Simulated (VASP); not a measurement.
## Te2Mo: electric field gradients with PBE

Crystal: Te2Mo.

```
Te Mo
1.0
     3.51820    0.00000    0.00000
    -1.75910    3.04685    0.00000
     0.00000    0.00000   13.97360
Te Mo
4 2
Direct
  0.33333 0.66667 0.62100
  0.66667 0.33333 0.12100
  0.33333 0.66667 0.87900
  0.66667 0.33333 0.37900
  0.33333 0.66667 0.25000
  0.66667 0.33333 0.75000
```

```json
{"Program": "VASP 6.6.1", "Task": "electric field gradients", "Functional": "PBE", "Potentials or basis": "VASP PAW PBE potentials, release 64 (Te, Mo_sv)", "Cutoff": "520 eV", "k mesh": "11 × 11 × 3", "Occupations": "fermi-dirac, width 0.05 eV", "Spin": "no spin polarisation", "Dipole correction": "no", "Further INCAR settings": "ALGO = Normal; EDIFF = 1e-08; NBANDS = 35"}
```

| Property | Result |
| --- | --- |
| Pressure | 2.9 GPa |
| Largest force | 0.189 eV/Å |
| Band gap on the k mesh | 0.73 eV (least direct gap 1.14 eV) |
| Largest electric field gradient by atom | Te -179.1; Mo -73.1 V/Å² |

Forces on the atoms (eV/Å):
```
Te   0.000  0.000 -0.189
Te   0.000  0.000 -0.189
Te   0.000  0.000  0.189
Te   0.000  0.000  0.189
Mo   0.000  0.000  0.000
Mo   0.000  0.000  0.000
```

Stress tensor (GPa, compression positive):
```
2.68 0.00 0.00
0.00 2.68 0.00
0.00 0.00 3.44
```

Levels at points of the mesh, in eV from the valence-band top:
| k point | band 22 | band 23 | band 24 | band 25 | band 26 | band 27 | band 28 | band 29 | band 30 | band 31 |
| --- | --- | --- | --- | --- | --- | --- | --- | --- | --- | --- |
| (0.00, 0.00, 0.00) | -1.06 | -1.03 | -1.03 | -0.32 | 0.00 | 2.90 | 2.90 | 3.03 | 3.03 | 3.13 |

Electric field gradients, principal values (V/Å²):
| atom | least | middle | greatest (by size) |
| --- | --- | --- | --- |
| 1 Te | 89.531 | 89.531 | -179.062 |
| 2 Te | 89.531 | 89.531 | -179.062 |
| 3 Te | 89.531 | 89.531 | -179.062 |
| 4 Te | 89.531 | 89.531 | -179.062 |
| 5 Mo | 36.540 | 36.542 | -73.082 |
| 6 Mo | 36.540 | 36.542 | -73.082 |

It took 4.4 min on 1 thread of Intel(R) Xeon(R) Platinum 8259CL CPU @ 2.50GHz (Skylake/Cascade Lake) (shared host), peak memory 0.35 GiB.

Caveat: without QUAD_EFG the Cq values of the log hold for a quadrupole moment of 1 mb, not for the nuclei; spin-orbit coupling is left out, which moves the levels of the heavy elements; this functional lacks dispersion, which binds layers or chains, so the pressure and a relaxed spacing across them are unreliable. A k mesh can miss the band edges.
